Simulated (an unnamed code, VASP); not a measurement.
**Sc3SbP2 in VASP and in the unnamed code**

```
Sc Sb P
1.0
     3.78452   -0.00922   -0.31942
    -1.89888    3.29103    0.00215
    -2.05858   -1.20342   20.76568
Sc Sb P
6 2 4
Direct
  0.20565 0.01945 0.40430
  0.20561 0.01958 0.90428
  0.79449 0.81379 0.09572
  0.79441 0.81397 0.59570
  0.00001 0.91659 0.25001
  0.99991 0.91675 0.74999
  0.00002 0.41664 0.00000
  0.00001 0.41665 0.50000
  0.43864 0.63588 0.32906
  0.43855 0.63602 0.82904
  0.56138 0.19724 0.17096
  0.56132 0.19743 0.67095
```

Change from the starting cell: cell x2, atoms moved at random (sigma 0.05 Å) and cell strained at random (1.5 %), then relaxed without symmetry.

Alike in both runs: functional PBE; k mesh 6 × 6 × 1; occupations gaussian, width 0.2 eV; no spin polarisation.

The unnamed code relaxed the structure, and its values are those at the end. VASP's run is a single point on that final structure, the one shown.

```csv
,VASP,unnamed code
version,VASP 6.6.1,unnamed code
potentials or method,"VASP PAW PBE potentials, release 64 (Sc_sv, Sb, P)","scalar-relativistic, plane waves, PAW"
plane-wave cutoff (eV),520,420
valence electrons in the cell,96,116
```

The unnamed code gave:

```
gap on the k mesh at the Fermi level (eV) : none
pressure (GPa)                            : 0.0
rms of the force components (eV/Å)        : 0.002
```

Estimate VASP's values.

gap on the k mesh at the Fermi level (eV): none; pressure (GPa): 0.1; rms of the force components (eV/Å): 0.003.

A gap of «none» marks a metal or a gap that the smearing closes. VASP's potentials hold 96 valence electrons a cell and the unnamed code's 116, so a difference there can come from the potentials and not from the codes.

Neither program's run includes spin-orbit coupling.

Run times:

|  | VASP | unnamed code |
| --- | --- | --- |
| wall time | not given | 9.4 min |
| run on | 1 core | 1 thread |
| processor | virtual AMD Turin | Intel Xeon at 2.7 GHz |
| launch command | `mpirun -np 1 vasp_std > vasp.out` | `dft run input.yaml --threads 1 --pin off --max-ram 2560MiB --backend cpu --events-out ev --progress --plain --runs-dir out` |

Each run was timed once on a host shared with other jobs, which can slow it. The unnamed code's time covers its whole relaxation, of 13 steps. The unnamed code was a development build.
